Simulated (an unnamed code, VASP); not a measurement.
One calculation of MnC6, two programs

The input INCAR:

```
PREC = Accurate
ENCUT = 600
EDIFF = 1E-6
ISMEAR = 0
SIGMA = 0.2
LREAL = F
LASPH = T
NELM = 150
ALGO = Normal
ISIF = 3
LWAVE = F
LCHARG = F
ISPIN = 2
MAGMOM = 4 0 0 0 0 0 0
LORBIT = 11
LMAXMIX = 4
GGA = PE
IBRION = 2
NSW = 36
EDIFFG = -0.08
```

Contents of KPOINTS:

```
regular mesh
0
Gamma
  4 4 4
```

Contents of POSCAR:

```
MnC6
1.0
    4.2657803900      0.0000000000      0.0000000000
   -2.1328902000      3.6942741900      0.0000000000
    0.0000000000      0.0000000000      4.6129194200
Mn C
1 6
Direct
    0.0000000000      0.0000000000      0.0000000000
    0.3328968300      0.0000000000      0.5000000000
    0.6671031700      0.0000000000      0.5000000000
    0.0000000000      0.3328968300      0.5000000000
    0.0000000000      0.6671031700      0.5000000000
    0.6671031700      0.6671031700      0.5000000000
    0.3328968300      0.3328968300      0.5000000000
```

Input for the unnamed code:

```yaml
crystal:
  lattice:
    - [4.26578039, 0.0, 0.0]
    - [-2.1328902, 3.69427419, 0.0]
    - [0.0, 0.0, 4.61291942]
  atoms:
    - { symbol: Mn, position: [0.0, 0.0, 0.0], spin: 4.0 }
    - { symbol: C, position: [0.33289683, 0.0, 0.5] }
    - { symbol: C, position: [0.66710317, 0.0, 0.5] }
    - { symbol: C, position: [0.0, 0.33289683, 0.5] }
    - { symbol: C, position: [0.0, 0.66710317, 0.5] }
    - { symbol: C, position: [0.66710317, 0.66710317, 0.5] }
    - { symbol: C, position: [0.33289683, 0.33289683, 0.5] }
basis:
  ecutwfc: 420
kpoints:
  mp_grid: { grid: [4, 4, 4] }
hamiltonian:
  xc: pbe
scf:
  occupations: { method: gaussian, width: 0.2 }
  lower_state_search: "off"
output:
  forces: true
  stress: true
  eigenvalues: true
  populations: true
magnetization:
  spin_polarized: true
relax:
  adjacent_minimum: "off"
  f_tol: 0.08
  max_steps: 16
  cell: { stress_tol: 0.8 }
```

Change from the starting cell: species swapped into the SmC6 type (P6/mmm, No. 191).

Alike in both runs: task relaxation of cell and atoms; functional PBE; k mesh 4 × 4 × 4; occupations gaussian, width 0.2 eV; collinear spin.

|  | VASP | unnamed code |
| --- | --- | --- |
| version | VASP 6.6.1 | unnamed code |
| potentials or method | VASP PAW PBE potentials, release 64 (Mn_pv, C), cutoff 600 eV | scalar-relativistic, plane waves, PAW |
| valence electrons in the cell | 37 | 39 |

|  | VASP | unnamed code | unnamed code less VASP |
| --- | --- | --- | --- |
| gap on the k mesh at the Fermi level, each at its own relaxed structure (eV) | none | none | - |
| net moment per atom (μB) | 0.43 | 0.43 | +0.002 |
| size of the moment on the site where the two differ most (μB) | 3.12 | 3.00 | -0.124 |
| relaxed volume (Å³/atom) | 8.53 | 8.56 | +0.030 |
| relaxed length of the cell vector where the two differ most in proportion (Å) | 3.643 | 3.655 | +0.0114 |

Site moments also hang on the region over which each program counts them. A gap of «none» marks a metal or a gap that the smearing closes. VASP's potentials hold 37 valence electrons a cell and the unnamed code's 39, so a difference there can come from the potentials and not from the codes.

The k mesh is coarse, so the values compare programs but aren't converged. Noted on VASP's run: the volume moved by over 15 %.

Cost of the runs:

|  | unnamed code | VASP |
| --- | --- | --- |
| wall time | 16 s | not given |
| run on | 1 thread | 1 core |
| processor | Intel Xeon 6975P-C (Granite Rapids) | Intel Xeon 6975P-C (Granite Rapids) |
| launch command | `dft run input.yaml --threads 1 --pin off --max-ram 2560MiB --backend cpu --events-out ev --progress --plain --runs-dir out` | `mpirun -np 1 vasp_std > vasp.out` |

Each run was timed once on a host shared with other jobs, which can slow it. The unnamed code's time covers its whole relaxation, of 7 steps. The unnamed code was a development build. These times show the scale of the cost.
